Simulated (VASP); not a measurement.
# GaP in VASP: notebook

Runs on GaP. Level: PBE+D3(BJ). Tasks: single point.

Everything below comes from runs of VASP 6.6.1. Logs are shortened: lines on timing, memory, paths and dates and some standing lists are left out, and cuts for length are marked.

## 1. The cell of the first run

The cell holds a slab with vacuum, 2 atoms: a = 3.881 Å, b = 3.881 Å, c = 18.294 Å, α = 90.00°, β = 90.00°, γ = 120.00°.

## 2. Single point, PBE+D3(BJ)

INCAR reads:

```
SYSTEM = GaP
  ALGO = Normal
  DIPOL = 0.5 0.5 0.257
  EDIFF = 1E-6
  ENCUT = 400
  GGA = PE
  GGA_COMPAT = .False.
  IDIPOL = 3
  ISIF = 2
  ISMEAR = 0
  IVDW = 12
  LASPH = .True.
  LCHARG = .True.
  LDIPOL = .True.
  LELF = .True.
  LREAL = .False.
  LVACPOTAV = .True.
  LVHAR = .True.
  LWAVE = .False.
  NBANDS = 16
  NELM = 120
  NELMDL = -8
  PREC = Accurate
  SIGMA = 0.05
```

KPOINTS reads:

```
k-points
0
Gamma
  9 9 1
  0 0 0
```

POSCAR reads:

```
GaP
1.0
    3.8812078870      0.0000000000      0.0000000000
   -1.9406039435      3.3612246275      0.0000000000
    0.0000000000      0.0000000000     18.2936108816
Ga P
1 1
Direct
    0.3333333333      0.6666666667      0.2676784519
    0.6666666667      0.3333333333      0.2459875215
```

Potentials or basis: VASP PAW PBE potentials, release 64 (Ga_d, P).

On the command line:

```console
cat potpaw_PBE.64/Ga_d/POTCAR potpaw_PBE.64/P/POTCAR > POTCAR
mpirun -np 1 vasp_std > vasp.out
```

OUTCAR:

```text
SYSTEM = GaP
   EDIFF = 1E-6
   ENCUT = 400
   GGA = PE
   ISIF = 2
   ISMEAR = 0
   IVDW = 12
   LASPH = .True.
   LREAL = .False.
   NELM = 120
   NELMDL = -8
   PREC = Accurate
 IVDW          = 12

 ion  position               nearest neighbor table
   1  0.333  0.667  0.268-   2 2.28   2 2.28   2 2.28
   2  0.667  0.333  0.246-   1 2.28   1 2.28   1 2.28

  LATTYP: Found a hexagonal cell.
 ALAT       =     3.8812078870
 C/A-ratio  =     4.7133808377

  Lattice vectors:

 A1 = (   3.8812078870,   0.0000000000,   0.0000000000)
 A2 = (  -1.9406039435,   3.3612246275,   0.0000000000)
 A3 = (   0.0000000000,   0.0000000000,  18.2936108816)

Analysis of symmetry for initial positions (statically):
=====================================================================
 Subroutine PRICEL returns:
 Original cell was already a primitive cell.

 Routine SETGRP: Setting up the symmetry group for a
 hexagonal supercell.

 Subroutine GETGRP returns: Found  6 space group operations
 (whereof  6 operations were pure point group operations)
 out of a pool of 24 trial point group operations.

The static configuration has the point symmetry C_3v.

Analysis of symmetry for dynamics (positions and initial velocities):
=====================================================================
 Subroutine PRICEL returns:
 Original cell was already a primitive cell.

 Routine SETGRP: Setting up the symmetry group for a
 hexagonal supercell.

 Subroutine GETGRP returns: Found  6 space group operations
 (whereof  6 operations were pure point group operations)
 out of a pool of 24 trial point group operations.

The dynamic configuration has the point symmetry C_3v.

 Subroutine INISYM returns: Found  6 space group operations
 (whereof  6 operations are pure point group operations),
 and found     1 'primitive' translations

----------------------------------------------------------------------------------------

                                     Primitive cell

  volume of cell :     238.6513

  direct lattice vectors                    reciprocal lattice vectors
     3.881207887  0.000000000  0.000000000     0.257651749  0.148755307  0.000000000
    -1.940603943  3.361224627  0.000000000     0.000000000  0.297510613  0.000000000
     0.000000000  0.000000000 18.293610882     0.000000000  0.000000000  0.054663894

  length of vectors
     3.881207887  3.881207887 18.293610882     0.297510613  0.297510613  0.054663894

  position of ions in fractional coordinates (direct lattice)
     0.333333333  0.666666667  0.267678452
     0.666666667  0.333333333  0.245987521

  ion indices of the primitive-cell ions
   primitive index   ion index
                 1           1
                 2           2

----------------------------------------------------------------------------------------

 KPOINTS: k-points

Automatic generation of k-mesh.
 Grid dimensions read from file:
 generate k-points for:    9    9    1

 Generating k-lattice:

  Cartesian coordinates                     Fractional coordinates (reciprocal lattice)
     0.028627972  0.016528367  0.000000000     0.111111111 -0.000000000  0.000000000
     0.000000000  0.033056735  0.000000000     0.000000000  0.111111111  0.000000000
     0.000000000  0.000000000  0.054663894     0.000000000  0.000000000  1.000000000

  Length of vectors
     0.033056735  0.033056735  0.054663894

  Shift w.r.t. Gamma in fractional coordinates (k-lattice)
     0.000000000  0.000000000  0.000000000

 Subroutine IBZKPT returns following result:
 ===========================================

 Found     12 irreducible k-points:

 Following reciprocal coordinates:
            Coordinates               Weight
  0.000000  0.000000  0.000000      1.000000
  0.111111 -0.000000  0.000000      6.000000
  0.222222  0.000000  0.000000      6.000000
  0.333333  0.000000  0.000000      6.000000
  0.444444  0.000000  0.000000      6.000000
  0.111111  0.111111  0.000000      6.000000
  0.222222  0.111111  0.000000     12.000000
  0.333333  0.111111  0.000000     12.000000
  0.444444  0.111111  0.000000      6.000000
  0.222222  0.222222  0.000000      6.000000
  0.333333  0.222222  0.000000     12.000000
  0.333333  0.333333  0.000000      2.000000
   k-points           NKPTS =     12   k-points in BZ     NKDIM =     12   number of bands    NBANDS=     16
   number of dos      NEDOS =    301   number of ions     NIONS =      2
   total plane-waves  NPLWV =  94080
   dimension x,y,z NGX =    28 NGY =   28 NGZ =  120
   dimension x,y,z NGXF=    56 NGYF=   56 NGZF=  240
   ions per type =               1   1
   NGX,Y,Z   is equivalent  to a cutoff of  11.99, 11.99, 10.91 a.u.
   NGXF,Y,Z  is equivalent  to a cutoff of  23.99, 23.99, 21.81 a.u.
 SYSTEM =  GaP
   PREC   = accura    normal or accurate (medium, high low for compatibility)
   ISTART =      0    job   : 0-new  1-cont  2-samecut
   ICHARG =      2    charge: 1-file 2-atom 10-const
   ISPIN  =      1    spin polarized calculation?
   LNONCOLLINEAR =      F non collinear calculations
   LSORBIT =      F    spin-orbit coupling
   LASPH  =      T    aspherical Exc in radial PAW
   ENCUT  =  400.0 eV  29.40 Ry    5.42 a.u.   6.33  6.33 29.83*2*pi/ulx,y,z
   NELM   =    120;   NELMIN=  2; NELMDL= -8     # of ELM steps
   EDIFF  = 0.1E-05   stopping-criterion for ELM
   LREAL  =      F    real-space projection
   EDIFFG = 0.1E-04   stopping-criterion for IOM
   NSW    =      0    number of steps for IOM
   IBRION =     -1    ionic relax: 0-MD 1-quasi-New 2-CG
   NFREE  =      0    steps in history (QN), initial steepest desc. (CG)
   ISIF   =      2    stress and relaxation
   ISYM   =      2    0-nonsym 1-usesym 2-fastsym
   POTIM  = 0.5000    time-step for ionic-motion
   TEBEG  =    0.0;   TEEND  =   0.0 temperature during run
   PSTRESS=    0.0 pullay stress
   NELECT =      18.0000    total number of electrons
   NUPDOWN=      -1.0000    fix difference up-down
   EMIN   =  10.00;   EMAX   =-10.00  energy-range for DOS
   EFERMI =   0.00;   METHOD = LEGACY
   ISMEAR =     0;   SIGMA  =   0.05  broadening in eV -4-tet -1-fermi 0-gaus
   EFERMI_NEDOS =   21; number of points for ismear=-14 and -15
   IALGO  =     38    algorithm
   IMIX   =      4    mixing-type and parameters
     AMIX     =   0.40;   BMIX     =  1.00
     AMIX_MAG =   1.60;   BMIX_MAG =  1.00
  volume/ion in A,a.u.               =     119.33       805.25
  Fermi-wavevector in a.u.,A,eV,Ry     =   0.691689  1.307103  6.509490  0.478434
  Thomas-Fermi vector in A             =   1.773411
   LORBIT       =      0    0 simple, 1 ext, 2 COOP (PROOUT), +10 PAW based schemes
   GGA     = PE    functional components
   LHFCALC =     F    Hartree Fock is set to
   AEXX    =    0.0000 exact exchange contribution
   IVDW    =    12    specifies the selected vdW correction
   LEPSILON=     F    determine dielectric tensor
   LRPA    =     F    only Hartree local field effects (RPA)
 non-spin polarized calculation
 Gauss-broadening in eV      SIGMA  =   0.05
  energy-cutoff  :      400.00
  volume of cell :      238.65
 maximum number of plane-waves:      4367
 NGX is ok and might be reduce to    28
   NGX = 13   NGY = 13   NGZ = 59

 number of electron      17.9999993 magnetization

 dipolmoment           0.000000      0.000000     -0.057852 electrons x Angstroem

 Free energy of the ion-electron system (eV)
  ---------------------------------------------------
  ext. energy  EPLUGINS =         0.00000000
  ---------------------------------------------------
  free energy    TOTEN  =        -8.25996085 eV

  energy without entropy =       -8.25996085  energy(sigma->0) =       -8.25996085

 E-fermi :  -3.4812     XC(G=0):  -2.3863

 val. band max:       -3.7151743933   @ k =   0.3333   0.3333   0.0000
 cond. band min:      -1.9455241301   @ k =   0.0000   0.0000   0.0000
 fundamental gap:      1.7696502632
 Fermi energy:        -3.4812336606

 k-point     1 :       0.0000    0.0000    0.0000
  band No.  band energies     occupation
      1     -18.2377      2.00000
      2     -18.1041      2.00000
      3     -18.1041      2.00000
      4     -18.0435      2.00000
      5     -18.0435      2.00000
      6     -14.7330      2.00000
[... 8 lines left out ...]
     15       1.7087      0.00000
     16       2.7501      0.00000

 k-point     2 :       0.1111   -0.0000    0.0000
  band No.  band energies     occupation
      1     -18.2311      2.00000
      2     -18.1075      2.00000
      3     -18.1000      2.00000
      4     -18.0454      2.00000
      5     -18.0414      2.00000
      6     -14.6057      2.00000
[... 8 lines left out ...]
     15       1.8329      0.00000
     16       2.6917      0.00000

 k-point     3 :       0.2222    0.0000    0.0000
  band No.  band energies     occupation
      1     -18.2169      2.00000
      2     -18.1147      2.00000
      3     -18.0918      2.00000
      4     -18.0503      2.00000
      5     -18.0342      2.00000
      6     -14.2336      2.00000
[... 8 lines left out ...]
     15       2.7151      0.00000
     16       2.9415      0.00000

 k-point     4 :       0.3333    0.0000    0.0000
  band No.  band energies     occupation
      1     -18.2065      2.00000
      2     -18.1189      2.00000
      3     -18.0856      2.00000
      4     -18.0553      2.00000
      5     -18.0226      2.00000
      6     -13.6685      2.00000
[... 8 lines left out ...]
     15       4.2699      0.00000
     16       4.4140      0.00000
[... 96 lines left out ...]
 k-point    10 :       0.2222    0.2222    0.0000
  band No.  band energies     occupation
      1     -18.1931      2.00000
      2     -18.1252      2.00000
      3     -18.0861      2.00000
      4     -18.0549      2.00000
      5     -18.0224      2.00000
      6     -13.3559      2.00000
[... 8 lines left out ...]
     15       3.5739      0.00000
     16       3.8784      0.00000

 k-point    11 :       0.3333    0.2222    0.0000
  band No.  band energies     occupation
      1     -18.1839      2.00000
      2     -18.1278      2.00000
      3     -18.0865      2.00000
      4     -18.0553      2.00000
      5     -18.0200      2.00000
      6     -12.8655      2.00000
[... 8 lines left out ...]
     15       4.5815      0.00000
     16       4.8427      0.00000

 k-point    12 :       0.3333    0.3333    0.0000
  band No.  band energies     occupation
      1     -18.1747      2.00000
      2     -18.1324      2.00000
      3     -18.0875      2.00000
      4     -18.0542      2.00000
      5     -18.0221      2.00000
      6     -12.6616      2.00000
[... 8 lines left out ...]
     15       4.7584      0.00000
     16       4.8370      0.00000

------------------------ aborting loop because EDIFF is reached ----------------------------------------

 Edisp (eV)   -0.25872

 E8    (eV) :    -0.1169

  FORCE on cell =-STRESS in cart. coord.  units (eV):
  Direction    XX          YY          ZZ          XY          YZ          ZX
  --------------------------------------------------------------------------------------
  -------------------------------------------------------------------------------------
  Total      -0.08299    -0.08299    -0.05480     0.00000     0.00000     0.00000
  in kB      -0.55718    -0.55718    -0.36789     0.00000     0.00000     0.00000
  external pressure =       -0.49 kB  Pullay stress =        0.00 kB

 VOLUME and BASIS-vectors are now :
 -----------------------------------------------------------------------------
  energy-cutoff  :      400.00
  volume of cell :      238.65
      direct lattice vectors                 reciprocal lattice vectors
     3.881207887  0.000000000  0.000000000     0.257651749  0.148755307  0.000000000
    -1.940603943  3.361224627  0.000000000     0.000000000  0.297510613  0.000000000
     0.000000000  0.000000000 18.293610882     0.000000000  0.000000000  0.054663894

 POSITION                                       TOTAL-FORCE (eV/Angst)
 -----------------------------------------------------------------------------------
     -0.00000      2.24082      4.89681        -0.000000      0.000000      0.002200
      1.94060      1.12041      4.50000         0.000000     -0.000000     -0.002200
 -----------------------------------------------------------------------------------
    total drift:                               -0.000003      0.000000     -0.000583

  FREE ENERGIE OF THE ION-ELECTRON SYSTEM (eV)
  ---------------------------------------------------
  free  energy   TOTEN  =        -8.5186821362 eV

  energy  without entropy=       -8.5186821362  energy(sigma->0) =       -8.51868214

 vacuum level on the upper side and lower side of the slab         1.226         2.028
```

It took 86 s on 1 thread of AMD EPYC 7R43 (Zen 3), shared host; peak memory 0.26 GiB.

What came out:

```
Free energy                : -8.5187 eV
Band gap on the k mesh     : 1.77 eV (least direct gap 2.19 eV)
Dispersion energy per atom : -0.129 eV
```

Forces on the atoms (eV/Å):
```
Ga   0.000  0.000  0.002
P    0.000  0.000 -0.002
```

## 3. Single point, PBE+D3(BJ)

This run uses another cell than the first one.

INCAR reads:

```
SYSTEM = GaP
ALGO     = Normal         ! electronic algorithm
DIPOL    = 0.5 0.5 0.241
EDIFF    = 1E-6           ! SCF threshold, eV
ENCUT    = 400            ! plane-wave cutoff, eV
GGA      = PE             ! functional
GGA_COMPAT= .FALSE.      
IDIPOL   = 3            
ISIF     = 2              ! what is computed and relaxed
ISMEAR   = 0              ! smearing method
IVDW     = 12             ! dispersion correction
LASPH    = .TRUE.         ! aspherical terms in the spheres
LCHARG   = .FALSE.        ! write CHGCAR
LDIPOL   = .TRUE.       
LREAL    = .FALSE.        ! projectors in reciprocal space
LWAVE    = .FALSE.        ! write WAVECAR
NBANDS   = 16             ! bands
NELM     = 120            ! most SCF steps
NELMDL   = -8           
PREC     = Accurate       ! precision mode
SIGMA    = 0.05           ! smearing width, eV
```

KPOINTS reads:

```
k-points
0
G
  9 9 1
  0 0 0
```

POSCAR reads:

```
GaP
1.0
    3.8812079124      0.0000000000      0.0000000000
   -1.9406039562      3.3612246495      0.0000000000
    0.0000000000      0.0000000000     17.3968048773
Ga P
1 1
Direct
    0.3333333333      0.6666666667      0.2527363449
    0.6666666667      0.3333333333      0.2299272785
```

Potentials or basis: VASP PAW PBE potentials, release 64 (Ga_d, P).

On the command line:

```console
cat potpaw_PBE.64/Ga_d/POTCAR potpaw_PBE.64/P/POTCAR > POTCAR
mpirun -np 1 vasp_std > vasp.out
```

Wall time 40 s (1 thread of AMD EPYC 9R45 (Zen 5), shared host); peak memory 0.26 GiB.

It converged, with:

| Quantity | Value |
| --- | --- |
| Free energy | -8.5188 eV |
| Band gap on the k mesh | 1.77 eV (least direct gap 2.19 eV) |
| Dispersion energy per atom | -0.129 eV |

Forces in eV/Å, atoms in the order of the input:
```
Ga   0.000  0.000  0.003
P    0.000  0.000 -0.003
```

Levels at points of the mesh, in eV from the valence-band top:
```csv
k point,band 7,band 8,band 9,band 10,band 11,band 12
"(0.00, 0.00, 0.00)",-2.30,-0.42,-0.42,1.77,3.79,4.89
```
